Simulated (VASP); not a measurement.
# Mg7Se (P-62m) in VASP: further runs

Mg7Se is run at these levels: PBE; tasks: relaxation of cell and atoms, single point.

All numbers are computed with VASP 6.6.1; they aren't measurements. Logs are shortened: lines on timing, memory, paths and dates and some standing lists are left out, and cuts for length are marked.

## 1. The cell of the first run

Symmetry: P-62m, No. 189, hexagonal system. Conventional cell: a = 5.346 Å, b = 5.346 Å, c = 7.074 Å, α = 90.00°, β = 90.00°, γ = 120.00°. Within 3.5 Å of Mg (site symmetry m) lie 7 Mg at 2.69 to 3.48 Å and 2 Se at 2.93 to 3.19 Å. Within 4.3 Å of Mg (site symmetry -62m) lie 12 Mg at 3.25 to 3.48 Å and 2 Se at 3.54 Å. Se (site symmetry -62m) has 14 Mg at 2.93 to 3.54 Å within 3.9 Å.

The cell was generated, and may not be a known phase.

## 2. Relaxation of cell and atoms, PBE

Contents of INCAR:

```
SYSTEM = Mg7Se
PREC = Accurate
ENCUT = 600
EDIFF = 1E-7
ISMEAR = 0
SIGMA = 0.2
LREAL = .FALSE.
LASPH = .TRUE.
NELM = 120
ALGO = Normal
ISIF = 3
LWAVE = .FALSE.
LCHARG = .FALSE.
GGA = PE
IBRION = 2
NSW = 36
EDIFFG = -0.08
GGA_COMPAT = .FALSE.
NELMIN = 4
```

Contents of KPOINTS:

```
Automatic mesh
0
G
  4 4 3
  0 0 0
```

Contents of POSCAR:

```
Mg7Se
1.0
    5.3456742800      0.0000000000      0.0000000000
   -2.6728371400      4.6294897200      0.0000000000
    0.0000000000      0.0000000000      7.0740474300
Mg Se
7 1
Direct
    0.5277731600      0.0000000000      0.7108656000
    0.0000000000      0.5277731600      0.7108656000
    0.4722268400      0.4722268400      0.7108656000
    0.5277731600      0.0000000000      0.2891344000
    0.0000000000      0.5277731600      0.2891344000
    0.4722268400      0.4722268400      0.2891344000
    0.0000000000      0.0000000000      0.0000000000
    0.0000000000      0.0000000000      0.5000000000
```

Potentials or basis: VASP PAW PBE potentials, release 64 (Mg, Se).

The run is started by

```console
$ cat potpaw_PBE.64/Mg/POTCAR potpaw_PBE.64/Se/POTCAR > POTCAR
$ mpirun -np 1 vasp_std > vasp.out
```

OUTCAR:

```text
SYSTEM = Mg7Se
   PREC = Accurate
   ENCUT = 600
   EDIFF = 1E-7
   ISMEAR = 0
   LREAL = .FALSE.
   LASPH = .TRUE.
   NELM = 120
   ISIF = 3
   GGA = PE
   IBRION = 2
   NSW = 36
   EDIFFG = -0.08
   NELMIN = 4

 ion  position               nearest neighbor table
   1  0.528  0.000  0.711-   3 2.69   2 2.69   3 2.69   2 2.69   8 2.93   4 2.98   8 3.19   7 3.25
                             7 3.48
   2  0.000  0.528  0.711-   1 2.69   1 2.69   3 2.69   3 2.69   8 2.93   5 2.98   8 3.19   7 3.25
                             7 3.48
   3  0.472  0.472  0.711-   1 2.69   1 2.69   2 2.69   2 2.69   8 2.93   6 2.98   8 3.19   7 3.25
                             7 3.48
   4  0.528  0.000  0.289-   6 2.69   5 2.69   6 2.69   5 2.69   8 2.93   1 2.98   8 3.19   7 3.25
                             7 3.48
   5  0.000  0.528  0.289-   4 2.69   4 2.69   6 2.69   6 2.69   8 2.93   2 2.98   8 3.19   7 3.25
                             7 3.48
   6  0.472  0.472  0.289-   4 2.69   4 2.69   5 2.69   5 2.69   8 2.93   3 2.98   8 3.19   7 3.25
                             7 3.48
   7  0.000  0.000  0.000-   2 3.25   3 3.25   5 3.25   6 3.25   1 3.25   4 3.25   2 3.48   5 3.48
                             3 3.48   6 3.48   1 3.48   4 3.48
   8  0.000  0.000  0.500-   2 2.93   3 2.93   5 2.93   6 2.93   1 2.93   4 2.93   2 3.19   5 3.19
                             3 3.19   6 3.19   1 3.19   4 3.19

  LATTYP: Found a hexagonal cell.
 ALAT       =     5.3456742800
 C/A-ratio  =     1.3233218224

  Lattice vectors:

 A1 = (   5.3456742800,   0.0000000000,   0.0000000000)
 A2 = (  -2.6728371400,   4.6294897200,   0.0000000000)
 A3 = (   0.0000000000,   0.0000000000,   7.0740474300)

Analysis of symmetry for initial positions (statically):
=====================================================================
 Subroutine PRICEL returns:
 Original cell was already a primitive cell.

 Routine SETGRP: Setting up the symmetry group for a
 hexagonal supercell.

 Subroutine GETGRP returns: Found 12 space group operations
 (whereof 12 operations were pure point group operations)
 out of a pool of 24 trial point group operations.

The static configuration has the point symmetry D_3h.

Analysis of symmetry for dynamics (positions and initial velocities):
=====================================================================
 Subroutine PRICEL returns:
 Original cell was already a primitive cell.

 Routine SETGRP: Setting up the symmetry group for a
 hexagonal supercell.

 Subroutine GETGRP returns: Found 12 space group operations
 (whereof 12 operations were pure point group operations)
 out of a pool of 24 trial point group operations.

The dynamic configuration has the point symmetry D_3h.

 Subroutine INISYM returns: Found 12 space group operations
 (whereof 12 operations are pure point group operations),
 and found     1 'primitive' translations

----------------------------------------------------------------------------------------

                                     Primitive cell

  volume of cell :     175.0667

  direct lattice vectors                    reciprocal lattice vectors
     5.345674280  0.000000000  0.000000000     0.187067140  0.108003264  0.000000000
    -2.672837140  4.629489720  0.000000000     0.000000000  0.216006528  0.000000000
     0.000000000  0.000000000  7.074047430     0.000000000  0.000000000  0.141361789

  length of vectors
     5.345674280  5.345674274  7.074047430     0.216006528  0.216006528  0.141361789

  position of ions in fractional coordinates (direct lattice)
     0.527773160  0.000000000  0.710865600
     1.000000000  0.527773160  0.710865600
     0.472226840  0.472226840  0.710865600
     0.527773160  0.000000000  0.289134400
     1.000000000  0.527773160  0.289134400
     0.472226840  0.472226840  0.289134400
     0.000000000  0.000000000  0.000000000
     0.000000000  0.000000000  0.500000000

  ion indices of the primitive-cell ions
   primitive index   ion index
                 1           1
                 2           2
                 3           3
                 4           4
                 5           5
                 6           6
                 7           7
                 8           8

----------------------------------------------------------------------------------------

 KPOINTS: Automatic mesh

Automatic generation of k-mesh.
 Grid dimensions read from file:
 generate k-points for:    4    4    3

 Generating k-lattice:

  Cartesian coordinates                     Fractional coordinates (reciprocal lattice)
     0.046766785  0.027000816  0.000000000     0.250000000 -0.000000000  0.000000000
     0.000000000  0.054001632  0.000000000     0.000000000  0.250000000  0.000000000
     0.000000000  0.000000000  0.047120596     0.000000000  0.000000000  0.333333333

  Length of vectors
     0.054001632  0.054001632  0.047120596

  Shift w.r.t. Gamma in fractional coordinates (k-lattice)
     0.000000000  0.000000000  0.000000000

 Subroutine IBZKPT returns following result:
 ===========================================

 Found      8 irreducible k-points:

 Following reciprocal coordinates:
            Coordinates               Weight
  0.000000  0.000000  0.000000      1.000000
  0.250000 -0.000000  0.000000      6.000000
  0.500000 -0.000000  0.000000      3.000000
  0.250000  0.250000  0.000000      6.000000
  0.000000  0.000000  0.333333      2.000000
  0.250000 -0.000000  0.333333     12.000000
  0.500000 -0.000000  0.333333      6.000000
  0.250000  0.250000  0.333333     12.000000
   k-points           NKPTS =      8   k-points in BZ     NKDIM =      8   number of bands    NBANDS=     15
   number of dos      NEDOS =    301   number of ions     NIONS =      8
   total plane-waves  NPLWV = 138240
   dimension x,y,z NGX =    48 NGY =   48 NGZ =   60
   dimension x,y,z NGXF=    96 NGYF=   96 NGZF=  120
   ions per type =               7   1
   NGX,Y,Z   is equivalent  to a cutoff of  14.93, 14.93, 14.10 a.u.
   NGXF,Y,Z  is equivalent  to a cutoff of  29.86, 29.86, 28.20 a.u.
 SYSTEM =  Mg7Se
   PREC   = accura    normal or accurate (medium, high low for compatibility)
   ISTART =      0    job   : 0-new  1-cont  2-samecut
   ICHARG =      2    charge: 1-file 2-atom 10-const
   ISPIN  =      1    spin polarized calculation?
   LNONCOLLINEAR =      F non collinear calculations
   LSORBIT =      F    spin-orbit coupling
   LASPH  =      T    aspherical Exc in radial PAW
   ENCUT  =  600.0 eV  44.10 Ry    6.64 a.u.  10.68 10.68 14.13*2*pi/ulx,y,z
   NELM   =    120;   NELMIN=  4; NELMDL= -5     # of ELM steps
   EDIFF  = 0.1E-06   stopping-criterion for ELM
   LREAL  =      F    real-space projection
   EDIFFG = -.8E-01   stopping-criterion for IOM
   NSW    =     36    number of steps for IOM
   IBRION =      2    ionic relax: 0-MD 1-quasi-New 2-CG
   NFREE  =      1    steps in history (QN), initial steepest desc. (CG)
   ISIF   =      3    stress and relaxation
   ISYM   =      2    0-nonsym 1-usesym 2-fastsym
   POTIM  = 0.5000    time-step for ionic-motion
   TEBEG  =    0.0;   TEEND  =   0.0 temperature during run
   PSTRESS=    0.0 pullay stress
   NELECT =      20.0000    total number of electrons
   NUPDOWN=      -1.0000    fix difference up-down
   EMIN   =  10.00;   EMAX   =-10.00  energy-range for DOS
   EFERMI =   0.00;   METHOD = LEGACY
   ISMEAR =     0;   SIGMA  =   0.20  broadening in eV -4-tet -1-fermi 0-gaus
   EFERMI_NEDOS =   21; number of points for ismear=-14 and -15
   IALGO  =     38    algorithm
   IMIX   =      4    mixing-type and parameters
     AMIX     =   0.40;   BMIX     =  1.00
     AMIX_MAG =   1.60;   BMIX_MAG =  1.00
  volume/ion in A,a.u.               =      21.88       147.68
  Fermi-wavevector in a.u.,A,eV,Ry     =   0.794359  1.501121  8.585367  0.631007
  Thomas-Fermi vector in A             =   1.900476
   LORBIT       =      0    0 simple, 1 ext, 2 COOP (PROOUT), +10 PAW based schemes
   GGA     = PE    functional components
   LHFCALC =     F    Hartree Fock is set to
   AEXX    =    0.0000 exact exchange contribution
   IVDW    =     0    specifies the selected vdW correction
   LEPSILON=     F    determine dielectric tensor
   LRPA    =     F    only Hartree local field effects (RPA)
 conjugate gradient relaxation of ions
 non-spin polarized calculation
 Gauss-broadening in eV      SIGMA  =   0.20
  energy-cutoff  :      600.00
  volume of cell :      175.07
 maximum number of plane-waves:      5861
 NGX is ok and might be reduce to    48

--------------------------------------- Ionic step        1  -------------------------------------------

 number of electron      19.9999999 magnetization

 Free energy of the ion-electron system (eV)
  ---------------------------------------------------
  ext. energy  EPLUGINS =         0.00000000
  ---------------------------------------------------
  free energy    TOTEN  =       -11.98000709 eV

  energy without entropy =      -11.92654477  energy(sigma->0) =      -11.95327593

------------------------ aborting loop because EDIFF is reached ----------------------------------------

  FORCE on cell =-STRESS in cart. coord.  units (eV):
  Direction    XX          YY          ZZ          XY          YZ          ZX
  --------------------------------------------------------------------------------------
  -------------------------------------------------------------------------------------
  Total       13.5360955     13.5360954     -0.3538122      0.0000000      0.0000000     -0.0000000
  in kB      123.8797748    123.8797744     -3.2380217      0.0000000      0.0000000     -0.0000000
  external PRESSURE =      81.5071758 kB  Pullay stress =       0.0000000 kB
[... 107 lines left out ...]
  FREE ENERGIE OF THE ION-ELECTRON SYSTEM (eV)
  ---------------------------------------------------
  free  energy   TOTEN  =       -13.2415660734 eV

  energy  without entropy=      -13.1714554582  energy(sigma->0) =      -13.20651077

[... ionic steps 4 to 11 ...]

--------------------------------------- Ionic step       12  -------------------------------------------

 number of electron      20.0000000 magnetization

------------------------ aborting loop because EDIFF is reached ----------------------------------------

  FORCE on cell =-STRESS in cart. coord.  units (eV):
  Direction    XX          YY          ZZ          XY          YZ          ZX
  --------------------------------------------------------------------------------------
  -------------------------------------------------------------------------------------
  Total       -0.5814699     -0.5814699      5.2101522      0.0000000      0.0000000     -0.0000000
  in kB       -5.1415613     -5.1415613     46.0700003      0.0000000      0.0000000     -0.0000000
  external PRESSURE =      11.9289593 kB  Pullay stress =       0.0000000 kB
[... 69 lines left out ...]
  energy  without entropy=      -14.1049021437  energy(sigma->0) =      -14.12169521

--------------------------------------- Ionic step       14  -------------------------------------------

 number of electron      19.9999999 magnetization

 Free energy of the ion-electron system (eV)
  ---------------------------------------------------
  ext. energy  EPLUGINS =         0.00000000
  ---------------------------------------------------
  free energy    TOTEN  =       -14.19769396 eV

  energy without entropy =      -14.16936640  energy(sigma->0) =      -14.18353018

 E-fermi :   2.9071     XC(G=0):  -8.5668

 val. band max:        2.9009507938   @ k =   0.0000   0.0000   0.3333
 cond. band min:       3.0163401083   @ k =   0.5000  -0.0000   0.0000
 fundamental gap:      0.1153893145
 Fermi energy:         2.9070914694

 k-point     1 :       0.0000    0.0000    0.0000
  band No.  band energies     occupation
      1     -10.2183      2.00000
      2      -3.0798      2.00000
      3      -1.6380      2.00000
      4      -0.8912      2.00000
      5      -0.8912      2.00000
      6       0.4816      2.00000
      7       1.3129      2.00000
      8       1.7948      2.00000
      9       1.7948      2.00000
     10       2.1693      2.00000
     11       3.2780      0.00872
     12       3.2780      0.00872
     13       3.9630      0.00000
     14       4.3278      0.00000
     15       4.7382      0.00000
[... 159 lines left out ...]
  FREE ENERGIE OF THE ION-ELECTRON SYSTEM (eV)
  ---------------------------------------------------
  free  energy   TOTEN  =       -14.1976939583 eV

  energy  without entropy=      -14.1693663958  energy(sigma->0) =      -14.18353018

 reached required accuracy - stopping structural energy minimisation
```

It took 9.4 min on 1 thread of Intel Xeon (Emerald Rapids), shared host; peak memory 0.39 GiB.

What came out:

- Free energy: -14.1977 eV
- Relaxed volume: 23.49 Å³/atom
- Relaxed cell: a = 5.952 Å, b = 5.952 Å, c = 6.126 Å, α = 90.00°, β = 90.00°, γ = 120.00°
- Space group after relaxing (to 0.1 Å): P-62m (No. 189)
- Energy gained by relaxing: 277.2 meV/atom
- Ionic steps: 14
- Pressure after relaxing: -0.1 GPa
- Largest force after relaxing: 0.047 eV/Å
- Band gap on the k mesh: zero (bands 10 and 11 overlap by 1.04 eV)

Forces in eV/Å, atoms in the order of the input:
```
Mg   0.047  0.000  0.005
Mg  -0.023  0.040  0.005
Mg  -0.023 -0.040  0.005
Mg   0.047  0.000 -0.005
Mg  -0.023  0.040 -0.005
Mg  -0.023 -0.040 -0.005
Mg   0.000  0.000  0.000
Se   0.000  0.000  0.000
```

Stress tensor (GPa, compression positive):
```
-0.36  0.00  0.00
 0.00 -0.36  0.00
 0.00  0.00  0.43
```

The path:
```
step  energy change (eV)  largest force (eV/Å)  pressure (GPa)  volume (Å³)
   1              0.0000                0.5533            8.15       175.07
   2             -1.2238                0.4831           -0.04       204.38
   3             -1.2616                0.4691           -1.60       214.02
   4             -1.2642                0.4724           -1.30       211.93
   5             -1.4400                0.5185           -1.28       207.68
   6             -1.9011                0.6545           -0.74       194.58
   7             -0.7157                0.2183            6.76       166.70
   8             -1.8753                0.8095           -0.11       190.25
   9             -1.8850                0.7632            1.07       183.01
  10             -1.9036                0.7935            0.60       185.43
  11             -2.0173                0.5497            0.73       183.81
  12             -2.0767                0.1110            1.19       181.19
  13             -2.1585                0.0674            0.61       183.76
  14             -2.2177                0.0469           -0.10       187.93
```

Final structure:
```
CELL_PARAMETERS angstrom
5.95155 0.00000 0.00000
-2.97577 5.15419 0.00000
0.00000 0.00000 6.12647
ATOMIC_POSITIONS crystal
Mg 0.54214 0.00000 0.75116
Mg 0.00000 0.54214 0.75116
Mg 0.45786 0.45786 0.75116
Mg 0.54214 0.00000 0.24884
Mg 0.00000 0.54214 0.24884
Mg 0.45786 0.45786 0.24884
Mg 0.00000 0.00000 0.00000
Se 0.00000 0.00000 0.50000
```

Levels at points of the mesh, in eV from the Fermi level:
| k point | band 6 | band 7 | band 8 | band 9 | band 10 | band 11 | band 12 | band 13 | band 14 | band 15 |
| --- | --- | --- | --- | --- | --- | --- | --- | --- | --- | --- |
| (0.00, 0.00, 0.00) | -2.43 | -1.59 | -1.11 | -1.11 | -0.74 | 0.37 | 0.37 | 1.06 | 1.42 | 1.83 |
| (0.50, 0.00, 0.00) | -2.62 | -2.33 | -1.68 | -0.74 | -0.04 | -0.02 | 0.11 | 1.13 | 2.14 | 2.36 |

Caveat: the relaxation stopped at a loose force limit of 0.08 eV/Å, so its end isn't a converged minimum.

## 3. Single point, PBE

This run uses another cell than the first one, of 23.72 Å³/atom.

Contents of INCAR:

```
SYSTEM = Mg7Se
ALGO = Normal ; EDIFF = 1E-6
ENCUT = 600 ; GGA = PE
GGA_COMPAT = .False. ; ISIF = 2
ISMEAR = 0 ; LASPH = .True.
LCHARG = .False. ; LREAL = .False.
LWAVE = .False. ; NBANDS = 20
NELM = 120 ; PREC = Accurate
SIGMA = 0.2
```

Contents of KPOINTS:

```
k-points
0
Gamma
  4 4 3
  0 0 0
```

Contents of POSCAR:

```
Mg7Se
1.0
    5.9386670163      0.0000000000      0.0000000000
   -2.9693335081      5.1430365007      0.0000000000
    0.0000000000      0.0000000000      6.2129271398
Mg Se
7 1
Direct
    0.5548415746      0.0000000000      0.7498810267
    0.0000000000      0.5548415746      0.7498810267
    0.4451584254      0.4451584254      0.7498810267
    0.5548415746      0.0000000000      0.2501189733
    0.0000000000      0.5548415746      0.2501189733
    0.4451584254      0.4451584254      0.2501189733
    0.0000000000      0.0000000000      0.0000000000
    0.0000000000      0.0000000000      0.5000000000
```

Potentials or basis: VASP PAW PBE potentials, release 64 (Mg, Se).

The run is started by

```console
$ cat potpaw_PBE.64/Mg/POTCAR potpaw_PBE.64/Se/POTCAR > POTCAR
$ mpirun -np 1 vasp_std > vasp.out
```

It took 30 s on 1 thread of Intel Xeon 8481C, shared host; peak memory 0.33 GiB.

Results (log left out):

- Free energy: -14.2196 eV
- Pressure: -0.2 GPa
- Largest force: 0.036 eV/Å
- Band gap on the k mesh: zero (bands 10 and 11 overlap by 0.99 eV)

Forces in eV/Å, atoms in the order of the input:
```
Mg   0.033  0.000  0.014
Mg  -0.016  0.028  0.014
Mg  -0.016 -0.028  0.014
Mg   0.033  0.000 -0.014
Mg  -0.016  0.028 -0.014
Mg  -0.016 -0.028 -0.014
Mg   0.000  0.000  0.000
Se   0.000  0.000  0.000
```

Levels at points of the mesh, in eV from the Fermi level:
```csv
k point,band 7,band 8,band 9,band 10,band 11,band 12,band 13,band 14
"(0.00, 0.00, 0.00)",-1.48,-1.03,-1.03,-0.82,0.32,0.32,1.03,1.41
"(0.50, 0.00, 0.00)",-2.34,-1.76,-0.77,-0.09,-0.03,0.17,1.05,2.17
```

The gap in the log of VASP goes by the Fermi energy; the results here count the filled bands.